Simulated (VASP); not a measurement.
# Cu3O2 in VASP: notebook

Cu3O2 is run at these levels: PBE, PBEsol; tasks: single point.

Everything below comes from runs of VASP 6.6.1. Logs are shortened: lines on timing, memory, paths and dates and some standing lists are left out, and cuts for length are marked.

### Step 1. The cell of the first run

The structure is tetragonal, space group I4/mmm (No. 139). The conventional cell has a = 4.028 Å, b = 4.028 Å, c = 7.334 Å, α = 90.00°, β = 90.00°, γ = 90.00°. Within 2.8 Å of Cu (site symmetry 4/mmm) lie 4 O at 2.01 Å and 8 Cu at 2.72 Å. Cu (site symmetry -4m2) has 2 O at 1.83 Å within 2.4 Å. O (site symmetry mmm) has 4 Cu at 1.83 to 2.01 Å within 2.4 Å.

### Step 2. Single point, PBE

Input file INCAR:

```
SYSTEM = Cu3O2
ALGO = Normal ; EDIFF = 1E-6
ENCUT = 820 ; GGA = PE
GGA_COMPAT = .FALSE. ; ISIF = 2
ISMEAR = -1 ; LASPH = .TRUE.
LCHARG = .FALSE. ; LREAL = .FALSE.
LWAVE = .FALSE. ; NBANDS = 42
NELM = 120 ; PREC = Accurate
SIGMA = 0.05
```

Input file KPOINTS:

```
k-points
0
G
  9 9 9
  0 0 0
```

Input file POSCAR:

```
Cu3O2
1.0
   -2.0138222984      2.0138222984      3.6667889867
    2.0138222984     -2.0138222984      3.6667889867
    2.0138222984      2.0138222984     -3.6667889867
Cu O
3 2
Direct
    0.0000000000      0.0000000000      0.0000000000
    0.7500000000      0.2500000000      0.5000000000
    0.2500000000      0.7500000000      0.5000000000
    0.5000000000      0.0000000000      0.5000000000
    0.0000000000      0.5000000000      0.5000000000
```

Potentials or basis: VASP PAW PBE potentials, release 64 (Cu_sv_GW, O).

On the command line:

```
$ cat potpaw_PBE.64/Cu_sv_GW/POTCAR potpaw_PBE.64/O/POTCAR > POTCAR
$ mpirun -np 1 vasp_std > vasp.out
```

OUTCAR:

```text
SYSTEM = Cu3O2
   EDIFF = 1E-6
   ENCUT = 820
   GGA = PE
   ISIF = 2
   ISMEAR = -1
   LASPH = .TRUE.
   LREAL = .FALSE.
   NELM = 120
   PREC = Accurate

 ion  position               nearest neighbor table
   1  0.000  0.000  0.000-   4 2.01   5 2.01   5 2.01   4 2.01
   2  0.750  0.250  0.500-   4 1.83   5 1.83
   3  0.250  0.750  0.500-   4 1.83   5 1.83
   4  0.500  0.000  0.500-   2 1.83   3 1.83   1 2.01   1 2.01
   5  0.000  0.500  0.500-   2 1.83   3 1.83   1 2.01   1 2.01

  LATTYP: Found a body centered tetragonal cell.
 ALAT       =     4.0276445968
 C/A-ratio  =     1.8208105996

  Lattice vectors:

 A1 = (  -2.0138222984,   2.0138222984,   3.6667889867)
 A2 = (   2.0138222984,  -2.0138222984,   3.6667889867)
 A3 = (   2.0138222984,   2.0138222984,  -3.6667889867)

Analysis of symmetry for initial positions (statically):
=====================================================================
 Subroutine PRICEL returns:
 Original cell was already a primitive cell.

 Routine SETGRP: Setting up the symmetry group for a
 body centered tetragonal supercell.

 Subroutine GETGRP returns: Found 16 space group operations
 (whereof 16 operations were pure point group operations)
 out of a pool of 16 trial point group operations.

The static configuration has the point symmetry D_4h.

Analysis of symmetry for dynamics (positions and initial velocities):
=====================================================================
 Subroutine PRICEL returns:
 Original cell was already a primitive cell.

 Routine SETGRP: Setting up the symmetry group for a
 body centered tetragonal supercell.

 Subroutine GETGRP returns: Found 16 space group operations
 (whereof 16 operations were pure point group operations)
 out of a pool of 16 trial point group operations.

The dynamic configuration has the point symmetry D_4h.

 Subroutine INISYM returns: Found 16 space group operations
 (whereof 16 operations are pure point group operations),
 and found     1 'primitive' translations

----------------------------------------------------------------------------------------

                                     Primitive cell

  volume of cell :      59.4824

  direct lattice vectors                    reciprocal lattice vectors
    -2.013822298  2.013822298  3.666788987     0.000000000  0.248284072  0.136359087
     2.013822298 -2.013822298  3.666788987     0.248284072  0.000000000  0.136359087
     2.013822298  2.013822298 -3.666788987     0.248284072  0.248284072  0.000000000

  length of vectors
     4.642876476  4.642876476  4.642876476     0.283264507  0.283264507  0.351126702

  position of ions in fractional coordinates (direct lattice)
     0.000000000  0.000000000  0.000000000
     0.750000000  0.250000000  0.500000000
     0.250000000  0.750000000  0.500000000
     0.500000000  0.000000000  0.500000000
     0.000000000  0.500000000  0.500000000

  ion indices of the primitive-cell ions
   primitive index   ion index
                 1           1
                 2           2
                 3           3
                 4           4
                 5           5

----------------------------------------------------------------------------------------

 KPOINTS: k-points

Automatic generation of k-mesh.
 Grid dimensions read from file:
 generate k-points for:    9    9    9

 Generating k-lattice:

  Cartesian coordinates                     Fractional coordinates (reciprocal lattice)
     0.000000000  0.027587119  0.015151010     0.111111111 -0.000000000  0.000000000
     0.027587119  0.000000000  0.015151010    -0.000000000  0.111111111  0.000000000
     0.027587119  0.027587119  0.000000000     0.000000000  0.000000000  0.111111111

  Length of vectors
     0.031473834  0.031473834  0.039014078

  Shift w.r.t. Gamma in fractional coordinates (k-lattice)
     0.000000000  0.000000000  0.000000000

 Subroutine IBZKPT returns following result:
 ===========================================

 Found     75 irreducible k-points:

 Following reciprocal coordinates:
            Coordinates               Weight
  0.000000  0.000000  0.000000      1.000000
  0.111111 -0.000000  0.000000      8.000000
  0.222222 -0.000000  0.000000      8.000000
  0.333333  0.000000 -0.000000      8.000000
  0.444444 -0.000000  0.000000      8.000000
  0.111111  0.111111  0.000000      8.000000
[... 16 lines left out ...]
 -0.333333  0.333333  0.000000      4.000000
  0.444444  0.444444  0.000000      8.000000
 [... further k-points ...]
   k-points           NKPTS =     75   k-points in BZ     NKDIM =     75   number of bands    NBANDS=     42
   number of dos      NEDOS =    301   number of ions     NIONS =      5
   total plane-waves  NPLWV = 110592
   dimension x,y,z NGX =    48 NGY =   48 NGZ =   48
   dimension x,y,z NGXF=    96 NGYF=   96 NGZF=   96
   ions per type =               3   2
   NGX,Y,Z   is equivalent  to a cutoff of  17.19, 17.19, 17.19 a.u.
   NGXF,Y,Z  is equivalent  to a cutoff of  34.37, 34.37, 34.37 a.u.
 SYSTEM =  Cu3O2
   PREC   = accura    normal or accurate (medium, high low for compatibility)
   ISTART =      0    job   : 0-new  1-cont  2-samecut
   ICHARG =      2    charge: 1-file 2-atom 10-const
   ISPIN  =      1    spin polarized calculation?
   LNONCOLLINEAR =      F non collinear calculations
   LSORBIT =      F    spin-orbit coupling
   LASPH  =      T    aspherical Exc in radial PAW
   ENCUT  =  820.0 eV  60.27 Ry    7.76 a.u.  10.84 10.84 10.84*2*pi/ulx,y,z
   NELM   =    120;   NELMIN=  2; NELMDL= -5     # of ELM steps
   EDIFF  = 0.1E-05   stopping-criterion for ELM
   LREAL  =      F    real-space projection
   EDIFFG = 0.1E-04   stopping-criterion for IOM
   NSW    =      0    number of steps for IOM
   IBRION =     -1    ionic relax: 0-MD 1-quasi-New 2-CG
   NFREE  =      0    steps in history (QN), initial steepest desc. (CG)
   ISIF   =      2    stress and relaxation
   ISYM   =      2    0-nonsym 1-usesym 2-fastsym
   POTIM  = 0.5000    time-step for ionic-motion
   TEBEG  =    0.0;   TEEND  =   0.0 temperature during run
   PSTRESS=    0.0 pullay stress
   NELECT =      69.0000    total number of electrons
   NUPDOWN=      -1.0000    fix difference up-down
   EMIN   =  10.00;   EMAX   =-10.00  energy-range for DOS
   EFERMI =   0.00;   METHOD = LEGACY
   ISMEAR =    -1;   SIGMA  =   0.05  broadening in eV -4-tet -1-fermi 0-gaus
   EFERMI_NEDOS =   21; number of points for ismear=-14 and -15
   IALGO  =     38    algorithm
   IMIX   =      4    mixing-type and parameters
     AMIX     =   0.40;   BMIX     =  1.00
     AMIX_MAG =   1.60;   BMIX_MAG =  1.00
  volume/ion in A,a.u.               =      11.90        80.28
  Fermi-wavevector in a.u.,A,eV,Ry     =   1.720132  3.250578 40.257658  2.958854
  Thomas-Fermi vector in A             =   2.796629
   LORBIT       =      0    0 simple, 1 ext, 2 COOP (PROOUT), +10 PAW based schemes
   GGA     = PE    functional components
   LHFCALC =     F    Hartree Fock is set to
   AEXX    =    0.0000 exact exchange contribution
   IVDW    =     0    specifies the selected vdW correction
   LEPSILON=     F    determine dielectric tensor
   LRPA    =     F    only Hartree local field effects (RPA)
 non-spin polarized calculation
  energy-cutoff  :      820.00
  volume of cell :       59.48
 maximum number of plane-waves:      3196
 NGX is ok and might be reduce to    48

 number of electron      69.0000003 magnetization

 Free energy of the ion-electron system (eV)
  ---------------------------------------------------
  ext. energy  EPLUGINS =         0.00000000
  ---------------------------------------------------
  free energy    TOTEN  =       -22.93144179 eV

  energy without entropy =      -22.91523836  energy(sigma->0) =      -22.92334008

 E-fermi :   4.5103     XC(G=0): -11.6099

 val. band max:        4.4960530162   @ k =  -0.2222   0.1111   0.0000
 cond. band min:       4.5173213304   @ k =  -0.3333  -0.3333   0.1111
 fundamental gap:      0.0212683142
 Fermi energy:         4.5103210218

 k-point     1 :       0.0000    0.0000    0.0000
  band No.  band energies     occupation
      1    -108.0281      2.00000
      2    -107.7133      2.00000
      3    -107.7113      2.00000
      4     -65.4233      2.00000
      5     -65.4233      2.00000
      6     -65.3799      2.00000
[... 34 lines left out ...]
     41      15.4842      0.00000
     42      15.7560      0.00000

 k-point     2 :       0.1111   -0.0000    0.0000
  band No.  band energies     occupation
      1    -108.0280      2.00000
      2    -107.7132      2.00000
      3    -107.7114      2.00000
      4     -65.4233      2.00000
      5     -65.4233      2.00000
      6     -65.3796      2.00000
[... 34 lines left out ...]
     41      15.1039      0.00000
     42      16.4581      0.00000

 k-point     3 :       0.2222   -0.0000    0.0000
  band No.  band energies     occupation
      1    -108.0280      2.00000
      2    -107.7130      2.00000
      3    -107.7115      2.00000
      4     -65.4236      2.00000
      5     -65.4233      2.00000
      6     -65.3791      2.00000
[... 34 lines left out ...]
     41      15.1456      0.00000
     42      15.9492      0.00000

 k-point     4 :       0.3333    0.0000   -0.0000
  band No.  band energies     occupation
      1    -108.0280      2.00000
      2    -107.7128      2.00000
      3    -107.7118      2.00000
      4     -65.4239      2.00000
      5     -65.4233      2.00000
      6     -65.3786      2.00000
[... 844 lines left out ...]
     41      14.9845      0.00000
     42      15.3455      0.00000

 k-point    23 :      -0.3333    0.3333    0.0000
  band No.  band energies     occupation
      1    -108.0280      2.00000
      2    -107.7125      2.00000
      3    -107.7121      2.00000
      4     -65.4246      2.00000
      5     -65.4232      2.00000
      6     -65.3783      2.00000
[... 34 lines left out ...]
     41      14.8824      0.00000
     42      15.0000      0.00000

 k-point    24 :       0.4444    0.4444    0.0000
  band No.  band energies     occupation
      1    -108.0280      2.00000
      2    -107.7123      2.00000
      3    -107.7123      2.00000
      4     -65.4249      2.00000
      5     -65.4233      2.00000
      6     -65.3778      2.00000
[... 34 lines left out ...]
     41      15.1794      0.00000
     42      15.4064      0.00000

 [... further k-points ...]

------------------------ aborting loop because EDIFF is reached ----------------------------------------

  FORCE on cell =-STRESS in cart. coord.  units (eV):
  Direction    XX          YY          ZZ          XY          YZ          ZX
  --------------------------------------------------------------------------------------
  -------------------------------------------------------------------------------------
  Total        0.3911350      0.3911350      0.4644328      0.0000000     -0.0000000      0.0000000
  in kB       10.5353512     10.5353512     12.5096542      0.0000000     -0.0000000      0.0000000
  external PRESSURE =      11.1934522 kB  Pullay stress =       0.0000000 kB

 VOLUME and BASIS-vectors are now :
 -----------------------------------------------------------------------------
  energy-cutoff  :      820.00
  volume of cell :       59.48
      direct lattice vectors                 reciprocal lattice vectors
    -2.013822298  2.013822298  3.666788987     0.000000000  0.248284072  0.136359087
     2.013822298 -2.013822298  3.666788987     0.248284072  0.000000000  0.136359087
     2.013822298  2.013822298 -3.666788987     0.248284072  0.248284072  0.000000000

 POSITION                                       TOTAL-FORCE (eV/Angst)
 -----------------------------------------------------------------------------------
      0.00000      0.00000      0.00000        -0.000000      0.000000      0.000000
      0.00000      2.01382      1.83339        -0.000000      0.000000      0.000000
      2.01382      0.00000      1.83339         0.000000     -0.000000     -0.000000
      0.00000      2.01382      0.00000        -0.000000      0.000000      0.000000
      2.01382      0.00000      0.00000        -0.000000      0.000000      0.000000
 -----------------------------------------------------------------------------------
    total drift:                                0.000000     -0.000000      0.000000

  FREE ENERGIE OF THE ION-ELECTRON SYSTEM (eV)
  ---------------------------------------------------
  free  energy   TOTEN  =       -22.9314417868 eV

  energy  without entropy=      -22.9152383632  energy(sigma->0) =      -22.92334008
```

Run time: 25 min. Hardware: 1 thread of AMD EPYC 7R43 (Zen 3), shared host; peak memory 0.51 GiB.

Results:

```
Free energy            : -22.9314 eV
Pressure               : 1.1 GPa
Band gap on the k mesh : zero (an odd number of electrons rules out a gap without spin polarisation)
```

Stress tensor (GPa, compression positive):
```
1.05 0.00 0.00
0.00 1.05 0.00
0.00 0.00 1.25
```

Levels at points of the mesh, in eV from the Fermi level:
```csv
k point,band 33,band 34,band 35,band 36,band 37,band 38
"(0.00, 0.00, 0.00)",-0.80,-0.80,0.41,0.48,5.16,5.16
```

### Step 3. Single point, PBEsol (atoms moved at random)

Input file INCAR:

```
PREC = Accurate
ENCUT = 520
EDIFF = 1E-7
ISMEAR = -1
SIGMA = 0.05
LREAL = F
LASPH = T
NELM = 100
ALGO = Normal
ISIF = 2
LWAVE = F
LCHARG = F
GGA = PS
NBANDS = 30
```

Input file KPOINTS:

```
Automatic mesh
0
Gamma
  9 9 9
```

Input file POSCAR:

```
Cu3O2
1.0
   -2.0229820000      2.0229820000      3.6736170000
    2.0229820000     -2.0229820000      3.6736170000
    2.0229820000      2.0229820000     -3.6736170000
Cu O
3 2
Direct
    0.0086460000      0.0141220000      0.0238240000
    0.7304760000      0.2477990000      0.4882090000
    0.2634050000      0.7571750000      0.5091040000
    0.5049290000     -0.0037260000      0.5010080000
    0.0084640000      0.5030830000      0.5001970000
```

Potentials or basis: VASP PAW PBE potentials, release 64 (Cu, O).

On the command line:

```
$ cat potpaw_PBE.64/Cu/POTCAR potpaw_PBE.64/O/POTCAR > POTCAR
$ mpirun -np 1 vasp_std > vasp.out
```

Wall time 22 min (1 thread of Intel Xeon 6975P-C (Granite Rapids), shared host); peak memory 0.6 GiB.

It converged, with:

```
Free energy            : -24.8710 eV
Pressure               : -4.6 GPa
Largest force          : 1.267 eV/Å
Band gap on the k mesh : zero (an odd number of electrons rules out a gap without spin polarisation)
```

Forces in eV/Å, atoms in the order of the input:
```
Cu  -0.564 -0.230  0.025
Cu   0.016  0.185  1.253
Cu   0.027 -0.035 -0.654
O    0.057  0.096  0.025
O    0.465 -0.015 -0.650
```

Stress tensor (GPa, compression positive):
```
-4.61 -0.08  0.10
-0.08 -3.28  0.10
 0.10  0.10 -5.98
```

Levels at points of the mesh, in eV from the Fermi level:
| k point | band 20 | band 21 | band 22 | band 23 | band 24 | band 25 | band 26 | band 27 |
| --- | --- | --- | --- | --- | --- | --- | --- | --- |
| (0.00, 0.00, 0.00) | -1.46 | -0.79 | -0.74 | 0.36 | 0.46 | 5.11 | 5.15 | 6.85 |

Caveat: the cell differs from its parent crystal (atoms moved at random); the cell stands under tension; the PAW data sets were made with another functional, which shifts forces and pressure a little.

### Step 4. Single point, PBE

This run uses another cell than the first one, of 12.14 Å³/atom.

Input file INCAR:

```
SYSTEM = Cu3O2
PREC = Accurate ; ENCUT = 820
EDIFF = 1E-6 ; ISMEAR = -1
SIGMA = 0.05 ; LREAL = .False.
LASPH = .True. ; NELM = 120
ALGO = Normal ; ISIF = 2
LWAVE = .False. ; LCHARG = .False.
GGA = PE ; NBANDS = 42
GGA_COMPAT = .False.
```

Input file KPOINTS:

```
Automatic mesh
0
Gamma
  9 9 9
  0 0 0
```

Input file POSCAR:

```
Cu3O2
1.0
   -2.0333701493      2.0333701493      3.6701244771
    2.0333701493     -2.0333701493      3.6701244771
    2.0333701493      2.0333701493     -3.6701244771
Cu O
3 2
Direct
    0.0000000000      0.0000000000      0.0000000000
    0.7500000000      0.2500000000      0.5000000000
    0.2500000000      0.7500000000      0.5000000000
    0.5000000000      0.0000000000      0.5000000000
    0.0000000000      0.5000000000      0.5000000000
```

Potentials or basis: VASP PAW PBE potentials, release 64 (Cu_sv_GW, O).

On the command line:

```
$ cat potpaw_PBE.64/Cu_sv_GW/POTCAR potpaw_PBE.64/O/POTCAR > POTCAR
$ mpirun -np 1 vasp_std > vasp.out
```

It took 11 min on 1 thread of Intel Xeon Platinum 8259CL at 2.50GHz (Skylake/Cascade Lake), shared host; peak memory 0.55 GiB.

It converged, with:

- Free energy: -22.9395 eV
- Pressure: -0.9 GPa
- Band gap on the k mesh: zero (an odd number of electrons rules out a gap without spin polarisation)

Stress tensor (GPa, compression positive):
```
-0.94  0.00  0.00
 0.00 -0.94  0.00
 0.00  0.00 -0.75
```

Levels at points of the mesh, in eV from the Fermi level:
```tsv
k point	band 32	band 33	band 34	band 35	band 36	band 37	band 38	band 39
(0.00, 0.00, 0.00)	-1.45	-0.75	-0.75	0.39	0.48	5.15	5.15	6.86
```

### Step 5. The runs side by side

```tsv
level	potentials or basis	cell	cutoff (eV)	gap on the mesh (eV)	pressure (GPa)
PBE	VASP PAW PBE potentials, release 64 (Cu_sv_GW, O)	a = 4.643 Å, angles 128.6, 128.6, 75.7°, 5 atoms, atomic positions A	820	none	1.1
PBEsol	VASP PAW PBE potentials, release 64 (Cu, O)	a = 4.656 Å, angles 128.5, 128.5, 75.8°, 5 atoms, atomic positions B	520	none	-4.6
PBE	VASP PAW PBE potentials, release 64 (Cu_sv_GW, O)	a = 4.663 Å, angles 128.3, 128.3, 76.2°, 5 atoms, atomic positions A	820	none	-0.9
```

Alike in all rows: task single point; no spin polarisation; k mesh 9 × 9 × 9; smearing fermi-dirac 0.05 eV.

Caveats: the cell stands under tension (at least some runs); the PAW data sets were made with another functional, which shifts forces and pressure a little (at least some runs).

Total energies depend on the potentials used, so only differences within one code and one set of settings carry meaning.

The gap in the log of VASP goes by the Fermi energy; the results here count the filled bands.